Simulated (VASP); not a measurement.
A run of VASP 6.6.1 is set up as follows.

Contents of INCAR:

```
ALGO = Normal
EDIFF = 1E-7
ENCUT = 520
GGA = PE
ISIF = 2
ISMEAR = -1
KPAR = 4
LASPH = T
LCHARG = F
LREAL = Auto
LWAVE = F
NBANDS = 124
NELECT = 200.0
NELM = 100
PREC = Accurate
SIGMA = 0.01
```

KPOINTS

```
k-points
0
Gamma
  3 3 4
```

POSCAR

```
VSi11O24
1.0
   -7.3737000000      4.2572076799      5.4091000000
    7.3737000000     -4.2572076799      5.4091000000
    2.4579000000      4.2572076799     -5.4091000000
V Si O
1 11 24
Direct
    0.1683757785      0.4392987257      0.2733301435
    0.6666606638      0.9362480887      0.2721173322
    0.6667863115      0.4343082598      0.7648745409
    0.1646866913      0.9324075384      0.7653082026
    0.5937225211      0.3324228562      0.2633638347
    0.1021766783      0.8269677913      0.2673442767
    0.0956649257      0.3314001994      0.7509164127
    0.6226619087      0.8484851277      0.7909619322
    0.2366326848      0.2254110440      0.4688962608
    0.7328610601      0.7329194464      0.4635499331
    0.7169313333      0.2262559006      0.9544961889
    0.2326451701      0.7333484858      0.9643084142
    0.6426321597      0.5094242771      0.2662029770
    0.1536878003      0.0068286413      0.2739624873
    0.1507299578      0.5122943526      0.7636155863
    0.6595011157      0.0179964116      0.7821464149
    0.4732593921      0.4070178706      0.6591984142
    0.9711738513      0.9043277541      0.6484178706
    0.9655058608      0.4102694307      0.1616450625
    0.4723182481      0.9061543466      0.1522298609
    0.7077815445      0.4157458704      0.5669444235
    0.2119870623      0.9102342302      0.5710463028
    0.2123481613      0.4197376908      0.0647561754
    0.7223868203      0.9235932128      0.0870686918
    0.1219600300      0.2524911878      0.2681862797
    0.6202374953      0.7632781290      0.2771621036
    0.6159262791      0.2545845788      0.7587619696
    0.1200151510      0.7611537820      0.7748149952
    0.6914689086      0.7553890450      0.6649534366
    0.1785240323      0.2450791799      0.6491188394
    0.1847659055      0.7437471453      0.1556991001
    0.6732731091      0.2459285287      0.1483276438
    0.3751243927      0.6693570766      0.5932781756
    0.8599297154      0.1594833707      0.5752726677
    0.8616234487      0.6512381098      0.0704645204
    0.3540338305      0.1551723135      0.0672585287
```

Potentials or basis: VASP PAW PBE potentials, release 64 (V_sv, Si, O).

Run with:

```bash
$ cat potpaw_PBE.64/V_sv/POTCAR potpaw_PBE.64/Si/POTCAR potpaw_PBE.64/O/POTCAR > POTCAR
$ mpirun -np 4 vasp_std > vasp.out
```

(1) Estimate the largest force.

Answers

(1) 0.136 eV/Å.

Caveat: the cell carries a net charge on a neutralising background, which shifts energy and pressure.

Cost: the PBE single point behind this (36 atoms in its input) took 27 min of wall time on 4 MPI ranks of AMD EPYC 7R43 (Zen 3). The host was shared with other jobs.
